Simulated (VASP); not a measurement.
Here is a VASP 6.6.1 calculation.

File POSCAR:

```
ZnSe
1.0
    0.0000000000      2.8525674344      2.8525674344
    2.8525674344      0.0000000000      2.8525674344
    2.8525674344      2.8525674344      0.0000000000
Se Zn
1 1
Direct
    0.7500000000      0.7500000000      0.7500000000
    0.0000000000      0.0000000000      0.0000000000
```

INCAR.step1

```
PREC = Accurate
ENCUT = 520
EDIFF = 1E-5
ISMEAR = -1
SIGMA = 0.05
LREAL = False
LASPH = True
NELM = 60
ALGO = Normal
ISIF = 2
LWAVE = True
LCHARG = False
GGA = PE
NBANDS = 16
```

Contents of INCAR.step2:

```
PREC = Accurate
ENCUT = 520
EDIFF = 1E-6
ISMEAR = -1
SIGMA = 0.05
LREAL = False
LASPH = True
NELM = 60
ALGO = Normal
ISIF = 2
LWAVE = False
LCHARG = False
METAGGA = R2SCAN
LHFCALC = True
AEXX = 0.1
LMIXTAU = True
PRECFOCK = Normal
ISTART = 1
NBANDS = 16
```

KPOINTS

```
regular mesh
0
Gamma
  4 4 4
```

Potentials or basis: VASP PAW PBE potentials, release 64 (Se, Zn).

Launch:

```sh
$ cat potpaw_PBE.64/Se/POTCAR potpaw_PBE.64/Zn/POTCAR > POTCAR
$ cp INCAR.step1 INCAR
$ mpirun -np 1 vasp_std > vasp.out
$ cp INCAR.step2 INCAR
$ mpirun -np 1 vasp_std > vasp.out
```

Estimate the pressure.

-1.1 GPa.

Predict the band gap on the k mesh.

2.41 eV.

Caveat: the k points lie up to 0.48 Å⁻¹ apart; the PAW data sets were made with another functional, which shifts forces and pressure a little.

Time and hardware: a run of the r2SCANh single point behind this (2 atoms in its input) took 5.2 min of wall time on one MPI rank of Intel Xeon Platinum 8488C (Sapphire Rapids). The host was shared, so the time is rough.
